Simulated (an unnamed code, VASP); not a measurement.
## One calculation of CdGeAs2, two programs

File INCAR:

```
ALGO = Normal
EDIFF = 1E-6
ENCUT = 520
GGA = PE
GGA_COMPAT = False
ISIF = 2
ISMEAR = -1
KPAR = 4
LASPH = True
LCHARG = False
LNONCOLLINEAR = True
LORBIT = 11
LORBMOM = True
LREAL = False
LSORBIT = True
LWAVE = False
MAGMOM = 0 0 0 0 0 0 0 0 0 0 0 0 0 0 0 0 0 0 0 0 0 0 0 0
NBANDS = 90
NELM = 150
PREC = Accurate
SIGMA = 0.02
```

Contents of KPOINTS:

```
k-points
0
Gamma
  6 6 6
```

File POSCAR:

```
CdGeAs2
1.0
   -2.9901045680      2.9901045680      5.6519089573
    2.9901045680     -2.9901045680      5.6519089573
    2.9901045680      2.9901045680     -5.6519089573
Cd Ge As
2 2 4
Direct
    0.2500000000      0.7500000000      0.5000000000
    0.5000000000      0.5000000000      0.0000000000
    0.0000000000      0.0000000000      0.0000000000
    0.7500000000      0.2500000000      0.5000000000
    0.8750000000      0.3463376711      0.9713376711
    0.6536623289      0.6250000000      0.5286623289
    0.3750000000      0.9036623289      0.0286623289
    0.0963376711      0.1250000000      0.4713376711
```

Input for the unnamed code:

```yaml
crystal:
  lattice:
    - [-2.990104568, 2.990104568, 5.6519089573]
    - [2.990104568, -2.990104568, 5.6519089573]
    - [2.990104568, 2.990104568, -5.6519089573]
  atoms:
    - { symbol: Cd, position: [0.25, 0.75, 0.5] }
    - { symbol: Cd, position: [0.5, 0.5, 0.0] }
    - { symbol: Ge, position: [0.0, 0.0, 0.0] }
    - { symbol: Ge, position: [0.75, 0.25, 0.5] }
    - { symbol: As, position: [0.875, 0.3463376711, 0.9713376711] }
    - { symbol: As, position: [0.6536623289, 0.625, 0.5286623289] }
    - { symbol: As, position: [0.375, 0.9036623289, 0.0286623289] }
    - { symbol: As, position: [0.0963376711, 0.125, 0.4713376711] }
kpoints:
  mp_grid: { grid: [6, 6, 6] }
  band_path:
    path:
      - [0.0, 0.0, 0.0]
      - [0.0, 0.0, 0.5]
      - [0.25, 0.25, 0.25]
      - [0.0, 0.5, 0.0]
      - [0.5, 0.5, -0.5]
      - [0.3199717034, 0.6800282966, -0.3199717034]
      - [-0.3199717034, 0.3199717034, 0.3199717034]
      - [-0.1399434068, 0.1399434068, 0.5]
      - [0.5, 0.5, -0.1399434068]
      - [-0.0319971703, 0.0319971703, 0.0319971703]
    npoints: 1
hamiltonian:
  xc: pbe
scf:
  occupations: { method: fermi_dirac, width: 0.02 }
  n_extra_bands: 12
magnetization:
  noncollinear: true
  spin_orbit: true
output:
  forces: true
  stress: true
  eigenvalues: true
```

Alike in both runs: task single point; functional PBE; k mesh 6 × 6 × 6; occupations fermi-dirac, width 0.02 eV; non-collinear spin, spin-orbit coupling.

|  | VASP | unnamed code |
| --- | --- | --- |
| version | VASP 6.6.1 | unnamed code |
| potentials or method | VASP PAW PBE potentials, release 64 (Cd, Ge_d, As) | plane waves, PAW |
| plane-wave cutoff (eV) | 520 | 420 |
| valence electrons in the cell | 72 | 128 |

|  | VASP | unnamed code | unnamed code less VASP |
| --- | --- | --- | --- |
| pressure (GPa) | 2.5 | 2.2 | -0.22 |
| rms of the force components (eV/Å) | 0.054 | 0.058 | +0.0044 |

Atom by atom the forces differ by 0.004 eV/Å (rms over components). VASP's potentials hold 72 valence electrons a cell and the unnamed code's 128, so a difference there can come from the potentials and not from the codes.

Cost of the runs:

|  | unnamed code | VASP |
| --- | --- | --- |
| wall time | 62 s | not given |
| run on | 8 threads | 4 cores (one MPI rank each) |
| processor | not recorded | Intel Xeon Platinum 8488C (Sapphire Rapids) |
| launch command | `dft run input.yaml --threads 8 --pin off --max-ram 20275MiB --backend cpu --events-out ev --progress --plain --runs-dir out` | `mpirun -np 4 vasp_ncl > vasp.out` |

Each run was timed once on a shared host, so it is rough. A time includes anything else that the run computed. The unnamed code was a development build. These times show the scale of the cost.
